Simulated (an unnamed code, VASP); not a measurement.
**MoSeS: VASP beside the unnamed code**

INCAR

```
  PREC = Accurate
  ENCUT = 400
  EDIFF = 1E-6
  ISMEAR = 0
  SIGMA = 0.04
  LREAL = False
  LASPH = True
  NELM = 120
  ALGO = Normal
  ISIF = 2
  LWAVE = False
  LCHARG = False
  LDIPOL = True
  IDIPOL = 3
  DIPOL = 0.5 0.5 0.626
  GGA = PS
  NBANDS = 20
  GGA_COMPAT = False
  NELMDL = -8
```

KPOINTS

```
regular mesh
0
Gamma
  12 12 1
```

Contents of POSCAR:

```
MoSeS
1.0
    3.1743814729      0.0000000000      0.0000000000
   -1.5871907364      2.7490949968      0.0000000000
    0.0000000000      0.0000000000     24.9400000000
S Mo Se
1 1 1
Direct
    0.3333333333      0.6666666667      0.5620221029
    0.6666666667      0.3333333333      0.6235963021
    0.3333333333      0.6666666667      0.6920755975
```

Input for the unnamed code:

```yaml
crystal:
  lattice:
    - [3.1743814729, 0.0, 0.0]
    - [-1.5871907364, 2.7490949968, 0.0]
    - [0.0, 0.0, 24.94]
  atoms:
    - { symbol: S, position: [0.3333333333, 0.6666666667, 0.5620221029] }
    - { symbol: Mo, position: [0.6666666667, 0.3333333333, 0.6235963021] }
    - { symbol: Se, position: [0.3333333333, 0.6666666667, 0.6920755975] }
basis:
  ecutwfc: 420
kpoints:
  mp_grid: { grid: [12, 12, 1] }
hamiltonian:
  xc: pbesol
  pseudopotentials: { kind: paw, paw: { folder: soft_1 } }
scf:
  occupations: { method: gaussian, width: 0.04 }
  n_extra_bands: 7
  max_iter: 160
output:
  forces: true
  eigenvalues: true
efield:
  axis: 3
  dipole_correction: true
```

Alike in both runs: task single point; functional PBEsol; k mesh 12 × 12 × 1; occupations gaussian, width 0.04 eV; no spin polarisation.

```csv
,VASP,unnamed code
version,VASP 6.6.1,unnamed code
potentials or method,"VASP PAW PBE potentials, release 64 (S, Mo_sv, Se), cutoff 400 eV","scalar-relativistic, plane waves, PAW"
valence electrons in the cell,26,36
```

The unnamed code gave:

```
gap on the k mesh at the Fermi level (eV) : 1.70
least direct gap on the mesh (eV)         : 1.81
rms of the force components (eV/Å)        : 0.009
```

Q: What did VASP give for the same quantities?

A: gap on the k mesh at the Fermi level (eV): 1.71; least direct gap on the mesh (eV): 1.81; rms of the force components (eV/Å): 0.029.

VASP's potentials were made for PBE, not for PBEsol, and the unnamed code warns of the same on its side. Atom by atom the forces differ by 0.023 eV/Å (rms over components). VASP's potentials hold 26 valence electrons a cell and the unnamed code's 36, so a difference there can come from the potentials and not from the codes.

Cost of the runs:

- unnamed code: 7.8 s of wall time on 2 threads of an Intel Xeon Platinum 8175M (Skylake/Cascade Lake), started by `dft run input.yaml --threads 2 --pin off --max-ram 5120MiB --backend cpu --events-out ev --progress --plain --runs-dir out`.

Each time is that of a single run on a shared host, so it is rough. A time includes anything else that the run computed. The unnamed code was a development build.
